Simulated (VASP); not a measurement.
Wanted: the native input for a VASP 6.6.1 run.

```yaml
Task: single point
Functional: PBEsol
Potentials_or_basis: VASP PAW PBE potentials, release 64 (Zr_sv, O)
Cutoff: 600 eV
k_mesh: 8 × 8 × 8
Occupations: gaussian, width 0.05 eV
Spin: no spin polarisation
Dipole_correction: no
Further_INCAR_settings: ALGO = Normal; EDIFF = 1e-06; NBANDS = 19
```

The structure of ZrO2 lies in POSCAR:

```
ZrO2
1.0
    0.0000000000      2.5321097287      2.5321097287
    2.5321097287      0.0000000000      2.5321097287
    2.5321097287      2.5321097287      0.0000000000
Zr O
1 2
Direct
   -0.0069540799      0.0069540799      0.0069540799
    0.2499210145      0.2102702842      0.2500789855
    0.7897297158      0.7500789855      0.7102702842
```

This cell differs from its parent crystal: mode 4 frozen in at -0.100 Å and mode 9 at -0.101 Å (largest displacements).

These files were run (other wordings do the same):

INCAR

```
SYSTEM = ZrO2
PREC = Accurate ; ENCUT = 600
EDIFF = 1E-6 ; ISMEAR = 0
SIGMA = 0.05 ; LREAL = .FALSE.
LASPH = .TRUE. ; NELM = 120
ALGO = Normal ; ISIF = 2
LWAVE = .FALSE. ; LCHARG = .FALSE.
GGA = PS ; NBANDS = 19
GGA_COMPAT = .FALSE.
```

KPOINTS

```
regular mesh
0
G
  8 8 8
  0 0 0
```

Potentials or basis: VASP PAW PBE potentials, release 64 (Zr_sv, O).

Launch:

```sh
$ cat potpaw_PBE.64/Zr_sv/POTCAR potpaw_PBE.64/O/POTCAR > POTCAR
$ mpirun -np 1 vasp_std > vasp.out
```

It gave:

| Quantity | Value |
| --- | --- |
| Pressure | 4.6 GPa |
| Largest force | 2.104 eV/Å |
| Band gap on the k mesh | 3.16 eV, indirect (least direct gap 3.51 eV) |

Caveat: the cell differs from its parent crystal (mode 4 frozen in at -0.100 Å and mode 9 at -0.101 Å (largest displacements)); the PAW data sets were made with another functional, which shifts forces and pressure a little.

Wall time 52 s on 1 thread of Intel(R) Xeon(R) 6975P-C (Granite Rapids), with other jobs on the host, peak memory 0.24 GiB.
